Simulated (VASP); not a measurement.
# Al5Si4P5 (an interface model) in VASP: a series of runs

Al5Si4P5 (an interface model) is run at these levels: PBEsol; tasks: single point.

Everything below comes from runs of VASP 6.6.1. Logs are shortened: lines on timing, memory, paths and dates and some standing lists are left out, and cuts for length are marked.

### 1 The cell of the first run

The cell holds layers of an interface, 28 atoms: a = 3.868 Å, b = 5.470 Å, c = 26.983 Å, α = 90.00°, β = 90.00°, γ = 90.00°.

### 2 Single point, PBEsol

Input file INCAR:

```
ALGO = Normal
EDIFF = 1E-6
ENCUT = 520
GGA = PS
ISIF = 2
ISMEAR = -1
LASPH = True
LCHARG = False
LREAL = Auto
LWAVE = False
NBANDS = 76
NELM = 60
PREC = Accurate
SIGMA = 0.05
```

Input file KPOINTS:

```
k-points
0
Gamma
  4 3 1
```

Input file POSCAR:

```
Al5Si4P5
1.0
    2.7350000000     -2.7350000000      0.0000000000
    0.0000000000      0.0000000000      5.4700000000
  -19.0798820000    -19.0798820000      0.0000000000
Al Si P
10 8 10
Direct
    0.0066830000      0.0043980000      0.8548480000
    0.9884160000      0.0020130000      0.5676830000
    0.0119710000      0.0124950000      0.2815800000
    0.9872910000      0.0009210000      0.7163000000
    0.9980340000      0.9935900000      0.4274570000
    0.5139230000      0.5022990000      0.7846120000
    0.5105580000      0.5106820000      0.5005240000
    0.4792210000      0.5038240000      0.9301470000
    0.5009850000      0.4925010000      0.6413240000
    0.4868910000      0.4848170000      0.3537230000
    0.0050530000      0.9976730000      0.9984330000
    0.0074580000      0.2498370000      0.2161280000
    0.0022930000      0.9969940000      0.1388120000
    0.9949170000      0.2489950000      0.0710800000
    0.4976870000      0.4916320000      0.2133820000
    0.5091840000      0.7451680000      0.1430440000
    0.5077020000      0.4941540000      0.0710520000
    0.5116630000      0.7567510000      0.0042800000
    0.0080320000      0.2496970000      0.7857850000
    0.9936860000      0.2528060000      0.4993470000
    0.0062040000      0.2425840000      0.9265890000
    0.0045110000      0.2479220000      0.6408430000
    0.9912010000      0.2362700000      0.3563830000
    0.5017060000      0.7573350000      0.7142360000
    0.5111330000      0.7417720000      0.4283580000
    0.4948690000      0.7577730000      0.8568260000
    0.5038790000      0.7519070000      0.5697960000
    0.5002460000      0.7517850000      0.2857290000
```

Potentials or basis: VASP PAW PBE potentials, release 64 (Al, Si, P).

Started as:

```bash
$ cat potpaw_PBE.64/Al/POTCAR potpaw_PBE.64/Si/POTCAR potpaw_PBE.64/P/POTCAR > POTCAR
$ mpirun -np 1 vasp_std > vasp.out
```

OUTCAR:

```text
EDIFF = 1E-6
   ENCUT = 520
   GGA = PS
   ISIF = 2
   ISMEAR = -1
   LASPH = True
   LREAL = Auto
   NELM = 60
   PREC = Accurate

 ion  position               nearest neighbor table
   1  0.007  0.004  0.855-  19 2.30  26 2.32  21 2.33  26 2.40
   2  0.988  0.002  0.568-  20 2.30  27 2.32  22 2.39  27 2.42
   3  0.012  0.012  0.282-  12 2.19  23 2.36  28 2.37  28 2.44
   4  0.987  0.001  0.716-  24 2.30  19 2.32  24 2.40  22 2.44
   5  0.998  0.994  0.427-  23 2.33  25 2.33  20 2.40  25 2.42
   6  0.514  0.502  0.785-  24 2.36  19 2.36  19 2.40  26 2.40
[... 20 lines left out ...]
  27  0.504  0.752  0.570-   7 2.29   2 2.32   9 2.40   2 2.42
  28  0.500  0.752  0.286-  10 2.35   3 2.37  15 2.42   3 2.44

  LATTYP: Found a simple orthorhombic cell.
 ALAT       =     3.8678740931
 B/A-ratio  =     1.4142135624
 C/A-ratio  =     6.9761908592

  Lattice vectors:

 A1 = (   2.7350000000,  -2.7350000000,   0.0000000000)
 A2 = (   0.0000000000,   0.0000000000,   5.4700000000)
 A3 = ( -19.0798820000, -19.0798820000,   0.0000000000)

Analysis of symmetry for initial positions (statically):
=====================================================================
 Subroutine PRICEL returns:
 Original cell was already a primitive cell.

 Routine SETGRP: Setting up the symmetry group for a
 simple orthorhombic supercell.

 Subroutine GETGRP returns: Found  1 space group operations
 (whereof  1 operations were pure point group operations)
 out of a pool of  8 trial point group operations.

The static configuration has the point symmetry C_1 .

Analysis of symmetry for dynamics (positions and initial velocities):
=====================================================================
 Subroutine PRICEL returns:
 Original cell was already a primitive cell.

 Routine SETGRP: Setting up the symmetry group for a
 simple orthorhombic supercell.

 Subroutine GETGRP returns: Found  1 space group operations
 (whereof  1 operations were pure point group operations)
 out of a pool of  8 trial point group operations.

The dynamic configuration has the point symmetry C_1 .

 Subroutine INISYM returns: Found  1 space group operations
 (whereof  1 operations are pure point group operations),
 and found     1 'primitive' translations

----------------------------------------------------------------------------------------

                                     Primitive cell

  volume of cell :     570.8872

  direct lattice vectors                    reciprocal lattice vectors
     2.735000000 -2.735000000  0.000000000     0.182815356 -0.182815356  0.000000000
     0.000000000  0.000000000  5.470000000     0.000000000  0.000000000  0.182815356
   -19.079882000-19.079882000  0.000000000    -0.026205613 -0.026205613  0.000000000

  length of vectors
     3.867874093  5.470000000 26.983027893     0.258539957  0.182815356  0.037060333

  position of ions in fractional coordinates (direct lattice)
     0.006683000  0.004398000  0.854848000
     0.988416000  0.002013000  0.567683000
     0.011971000  0.012495000  0.281580000
     0.987291000  0.000921000  0.716300000
     0.998034000  0.993590000  0.427457000
     0.513923000  0.502299000  0.784612000
[... 20 lines left out ...]
     0.503879000  0.751907000  0.569796000
     0.500246000  0.751785000  0.285729000

  ion indices of the primitive-cell ions
   primitive index   ion index
                 1           1
                 2           2
                 3           3
                 4           4
                 5           5
                 6           6
[... 20 lines left out ...]
                27          27
                28          28

----------------------------------------------------------------------------------------

 KPOINTS: k-points

Automatic generation of k-mesh.
 Grid dimensions read from file:
 generate k-points for:    4    3    1

 Generating k-lattice:

  Cartesian coordinates                     Fractional coordinates (reciprocal lattice)
     0.045703839 -0.045703839  0.000000000     0.250000000  0.000000000  0.000000000
     0.000000000  0.000000000  0.060938452     0.000000000  0.333333333  0.000000000
    -0.026205613 -0.026205613  0.000000000     0.000000000  0.000000000  1.000000000

  Length of vectors
     0.064634989  0.060938452  0.037060333

  Shift w.r.t. Gamma in fractional coordinates (k-lattice)
     0.000000000  0.000000000  0.000000000

 Subroutine IBZKPT returns following result:
 ===========================================

 Found      7 irreducible k-points:

 Following reciprocal coordinates:
            Coordinates               Weight
  0.000000  0.000000  0.000000      1.000000
  0.250000  0.000000  0.000000      2.000000
  0.500000  0.000000  0.000000      1.000000
  0.000000  0.333333  0.000000      2.000000
  0.250000  0.333333  0.000000      2.000000
  0.250000 -0.333333  0.000000      2.000000
  0.500000  0.333333  0.000000      2.000000
   k-points           NKPTS =      7   k-points in BZ     NKDIM =      7   number of bands    NBANDS=     76
   number of dos      NEDOS =    301   number of ions     NIONS =     28
   total plane-waves  NPLWV = 264600
   dimension x,y,z NGX =    30 NGY =   42 NGZ =  210
   dimension x,y,z NGXF=    60 NGYF=   84 NGZF=  420
   ions per type =              10   8  10
   NGX,Y,Z   is equivalent  to a cutoff of  12.89, 12.76, 12.94 a.u.
   NGXF,Y,Z  is equivalent  to a cutoff of  25.79, 25.53, 25.88 a.u.
 SYSTEM =  unknown system
   PREC   = accura    normal or accurate (medium, high low for compatibility)
   ISTART =      0    job   : 0-new  1-cont  2-samecut
   ICHARG =      2    charge: 1-file 2-atom 10-const
   ISPIN  =      1    spin polarized calculation?
   LNONCOLLINEAR =      F non collinear calculations
   LSORBIT =      F    spin-orbit coupling
   LASPH  =      T    aspherical Exc in radial PAW
   ENCUT  =  520.0 eV  38.22 Ry    6.18 a.u.   7.19 10.17 50.17*2*pi/ulx,y,z
   NELM   =     60;   NELMIN=  2; NELMDL= -5     # of ELM steps
   EDIFF  = 0.1E-05   stopping-criterion for ELM
   LREAL  =      T    real-space projection
   EDIFFG = 0.1E-04   stopping-criterion for IOM
   NSW    =      0    number of steps for IOM
   IBRION =     -1    ionic relax: 0-MD 1-quasi-New 2-CG
   NFREE  =      0    steps in history (QN), initial steepest desc. (CG)
   ISIF   =      2    stress and relaxation
   ISYM   =      2    0-nonsym 1-usesym 2-fastsym
   POTIM  = 0.5000    time-step for ionic-motion
   TEBEG  =    0.0;   TEEND  =   0.0 temperature during run
   PSTRESS=    0.0 pullay stress
   NELECT =     112.0000    total number of electrons
   NUPDOWN=      -1.0000    fix difference up-down
   EMIN   =  10.00;   EMAX   =-10.00  energy-range for DOS
   EFERMI =   0.00;   METHOD = LEGACY
   ISMEAR =    -1;   SIGMA  =   0.05  broadening in eV -4-tet -1-fermi 0-gaus
   EFERMI_NEDOS =   21; number of points for ismear=-14 and -15
   IALGO  =     38    algorithm
   IMIX   =      4    mixing-type and parameters
     AMIX     =   0.40;   BMIX     =  1.00
     AMIX_MAG =   1.60;   BMIX_MAG =  1.00
  volume/ion in A,a.u.               =      20.39       137.59
  Fermi-wavevector in a.u.,A,eV,Ry     =   0.951256  1.797613 12.311747  0.904888
  Thomas-Fermi vector in A             =   2.079709
   LORBIT       =      0    0 simple, 1 ext, 2 COOP (PROOUT), +10 PAW based schemes
   GGA     = PS    functional components
   LHFCALC =     F    Hartree Fock is set to
   AEXX    =    0.0000 exact exchange contribution
   IVDW    =     0    specifies the selected vdW correction
   LEPSILON=     F    determine dielectric tensor
   LRPA    =     F    only Hartree local field effects (RPA)
 non-spin polarized calculation
  energy-cutoff  :      520.00
  volume of cell :      570.89
 maximum number of plane-waves:     15406
 NGX is ok and might be reduce to    30
   NGX = 15   NGY = 21   NGZ =101

 number of electron     112.0000000 magnetization

 Free energy of the ion-electron system (eV)
  ---------------------------------------------------
  ext. energy  EPLUGINS =         0.00000000
  ---------------------------------------------------
  free energy    TOTEN  =      -153.96757487 eV

  energy without entropy =     -153.96737479  energy(sigma->0) =     -153.96747483

 E-fermi :   5.5949     XC(G=0):  -9.3922

 val. band max:        5.2637330801   @ k =   0.0000   0.0000   0.0000
 cond. band min:       5.9378383367   @ k =   0.5000   0.0000   0.0000
 fundamental gap:      0.6741052566
 Fermi energy:         5.5949042235

 k-point     1 :       0.0000    0.0000    0.0000
  band No.  band energies     occupation
      1      -6.8943      2.00000
      2      -6.7493      2.00000
      3      -6.6191      2.00000
      4      -6.2939      2.00000
      5      -6.1307      2.00000
      6      -5.6094      2.00000
[... 60 lines left out ...]
     67       7.9086      0.00000
     68       7.9615      0.00000

 k-point     2 :       0.2500    0.0000    0.0000
  band No.  band energies     occupation
      1      -6.4497      2.00000
      2      -6.3066      2.00000
      3      -6.1682      2.00000
      4      -5.8733      2.00000
      5      -5.6676      2.00000
      6      -5.2107      2.00000
[... 60 lines left out ...]
     67       7.9494      0.00000
     68       8.0583      0.00000

 k-point     3 :       0.5000    0.0000    0.0000
  band No.  band energies     occupation
      1      -5.5755      2.00000
      2      -5.3684      2.00000
      3      -5.2586      2.00000
      4      -5.2035      2.00000
      5      -5.1573      2.00000
      6      -5.0364      2.00000
[... 60 lines left out ...]
     67       7.1581      0.00000
     68       7.2631      0.00000

 k-point     4 :       0.0000    0.3333    0.0000
  band No.  band energies     occupation
      1      -6.5105      2.00000
      2      -6.3618      2.00000
      3      -6.2405      2.00000
      4      -5.9779      2.00000
      5      -5.7705      2.00000
      6      -5.4175      2.00000
[... 60 lines left out ...]
     67       7.7813      0.00000
     68       7.8629      0.00000

 k-point     5 :       0.2500    0.3333    0.0000
  band No.  band energies     occupation
      1      -6.1131      2.00000
      2      -5.9625      2.00000
      3      -5.8385      2.00000
      4      -5.6084      2.00000
      5      -5.3696      2.00000
      6      -5.1507      2.00000
[... 60 lines left out ...]
     67       8.4119      0.00000
     68       8.4970      0.00000

 k-point     6 :       0.2500   -0.3333    0.0000
  band No.  band energies     occupation
      1      -6.1166      2.00000
      2      -5.9649      2.00000
      3      -5.8444      2.00000
      4      -5.6088      2.00000
      5      -5.3738      2.00000
      6      -5.1478      2.00000
[... 60 lines left out ...]
     67       8.4168      0.00000
     68       8.4873      0.00000

 k-point     7 :       0.5000    0.3333    0.0000
  band No.  band energies     occupation
      1      -5.4890      2.00000
      2      -5.2643      2.00000
      3      -5.1608      2.00000
      4      -5.1285      2.00000
      5      -5.0754      2.00000
      6      -4.9618      2.00000
[... 60 lines left out ...]
     67       7.8112      0.00000
     68       7.8772      0.00000
 [bands above 68 left out]

------------------------ aborting loop because EDIFF is reached ----------------------------------------

  FORCE on cell =-STRESS in cart. coord.  units (eV):
  Direction    XX          YY          ZZ          XY          YZ          ZX
  --------------------------------------------------------------------------------------
  -------------------------------------------------------------------------------------
  Total        2.3138862      2.5480617      0.7914139      0.5177282      2.6199264      4.5861946
  in kB        6.4938498      7.1510561      2.2210787      1.4529880      7.3527420     12.8710127
  external PRESSURE =       5.2886615 kB  Pullay stress =       0.0000000 kB

 VOLUME and BASIS-vectors are now :
 -----------------------------------------------------------------------------
  energy-cutoff  :      520.00
  volume of cell :      570.89
      direct lattice vectors                 reciprocal lattice vectors
     2.735000000 -2.735000000  0.000000000     0.182815356 -0.182815356  0.000000000
     0.000000000  0.000000000  5.470000000     0.000000000  0.000000000  0.182815356
   -19.079882000-19.079882000  0.000000000    -0.026205613 -0.026205613  0.000000000

 POSITION                                       TOTAL-FORCE (eV/Angst)
 -----------------------------------------------------------------------------------
    -16.29212    -16.32868      0.02406        -0.520988      0.034190     -0.533890
     -8.12801    -13.53464      0.01101         0.003841     -0.765456     -0.164755
     -5.33977     -5.40525      0.06835        -1.880605     -1.419308     -2.101800
    -10.96668    -16.36716      0.00504         0.980034      0.159379      0.145029
     -5.42621    -10.88545      5.43494        -0.010054     -0.591782     -0.076920
    -13.56472    -16.37588      2.74758        -0.350316     -0.016090      0.158748
[... 20 lines left out ...]
     -9.49353    -12.24975      4.11293        -0.824044     -0.063082      0.198883
     -4.08350     -6.81985      4.11226         0.870625      0.449631     -0.403866
 -----------------------------------------------------------------------------------
    total drift:                                0.003779     -0.010508     -0.002946

  FREE ENERGIE OF THE ION-ELECTRON SYSTEM (eV)
  ---------------------------------------------------
  free  energy   TOTEN  =      -153.9675748670 eV

  energy  without entropy=     -153.9673747924  energy(sigma->0) =     -153.96747483
```

Wall time 13 min (1 thread of Oxide Virtual Turin-like, shared host); peak memory 0.61 GiB.

Results:

* Free energy: -153.9676 eV
* Pressure: 0.5 GPa
* Largest force: 3.293 eV/Å
* Band gap on the k mesh: 0.67 eV (least direct gap 0.73 eV)

Forces on the atoms (eV/Å):
```
Al  -0.521  0.034 -0.534
Al   0.004 -0.765 -0.165
Al  -1.881 -1.419 -2.102
Al   0.980  0.159  0.145
Al  -0.010 -0.592 -0.077
Al  -0.350 -0.016  0.159
Al  -0.128  0.559 -0.789
Al   0.740 -0.445  0.029
Al   0.037 -0.204  0.506
Al  -0.357 -0.653  0.286
Si   0.074 -0.353  0.620
Si   1.814  2.498  1.148
Si  -0.750 -1.164 -0.147
Si   1.103  0.305  0.232
Si  -0.126 -0.776  0.860
Si  -0.027  0.393  0.127
Si  -0.904 -0.149  0.128
Si   0.311  0.808  0.047
P    0.215  0.044  0.654
P    0.764  0.020  0.259
P   -1.090  0.031 -0.087
P   -0.438 -0.152 -0.317
P    0.141  0.238  0.274
P   -0.127  0.596 -0.538
P    0.132  0.887  0.060
P    0.347 -0.269 -0.573
P   -0.824 -0.063  0.199
P    0.871  0.450 -0.404
```

Stress tensor (GPa, compression positive):
```
0.65 0.15 1.29
0.15 0.72 0.74
1.29 0.74 0.22
```

Caveat: the PAW data sets were made with another functional, which shifts forces and pressure a little.

### 3 Single point, PBEsol

Input file INCAR:

```
PREC     = Accurate       # precision mode
ENCUT    = 520            # plane-wave cutoff, eV
EDIFF    = 1E-7           # SCF threshold, eV
ISMEAR   = -5             # smearing method
SIGMA    = 0.05           # smearing width, eV
LREAL    = Auto         
LASPH    = T              # aspherical terms in the spheres
NELM     = 60             # most SCF steps
ALGO     = Normal         # electronic algorithm
ISIF     = 2              # what is computed and relaxed
LWAVE    = F              # write WAVECAR
LCHARG   = F              # write CHGCAR
GGA      = PS             # functional
NBANDS   = 76             # bands
```

Input file KPOINTS:

```
Automatic mesh
0
Gamma
  4 3 1
```

POSCAR is that of step 2.

Potentials or basis: VASP PAW PBE potentials, release 64 (Al, Si, P).

Started as:

```bash
$ cat potpaw_PBE.64/Al/POTCAR potpaw_PBE.64/Si/POTCAR potpaw_PBE.64/P/POTCAR > POTCAR
$ mpirun -np 1 vasp_std > vasp.out
```

Wall time 16 min (1 thread of Oxide Virtual Turin-like, shared host); peak memory 0.61 GiB.

Results (log left out):

| Property | Result |
| --- | --- |
| Free energy | -153.9676 eV |
| Pressure | 0.5 GPa |
| Largest force | 3.294 eV/Å |
| Band gap on the k mesh | 0.67 eV (least direct gap 0.73 eV) |

Forces in eV/Å, atoms in the order of the input:
```
Al  -0.521  0.034 -0.534
Al   0.004 -0.766 -0.165
Al  -1.881 -1.419 -2.102
Al   0.980  0.159  0.145
Al  -0.010 -0.592 -0.077
Al  -0.350 -0.016  0.159
Al  -0.128  0.559 -0.789
Al   0.740 -0.445  0.029
Al   0.037 -0.204  0.506
Al  -0.357 -0.654  0.287
Si   0.074 -0.353  0.620
Si   1.814  2.498  1.148
Si  -0.750 -1.164 -0.147
Si   1.103  0.305  0.232
Si  -0.126 -0.776  0.860
Si  -0.027  0.393  0.127
Si  -0.905 -0.149  0.128
Si   0.311  0.808  0.047
P    0.215  0.044  0.654
P    0.764  0.020  0.259
P   -1.090  0.031 -0.087
P   -0.438 -0.152 -0.317
P    0.141  0.238  0.274
P   -0.126  0.596 -0.538
P    0.132  0.887  0.060
P    0.347 -0.269 -0.573
P   -0.824 -0.063  0.199
P    0.871  0.450 -0.404
```

Stress tensor (GPa, compression positive):
```
0.65 0.15 1.29
0.15 0.71 0.74
1.29 0.74 0.22
```

Levels at points of the mesh, in eV from the valence-band top:
| k point | band 54 | band 55 | band 56 | band 57 | band 58 | band 59 |
| --- | --- | --- | --- | --- | --- | --- |
| (0.00, 0.00, 0.00) | -0.40 | -0.11 | 0.00 | 0.73 | 0.90 | 1.16 |
| (0.50, 0.00, 0.00) | -1.84 | -1.36 | -1.17 | 0.67 | 0.82 | 0.92 |

Caveat: the PAW data sets were made with another functional, which shifts forces and pressure a little.

(Continued in part 2 of 2.)
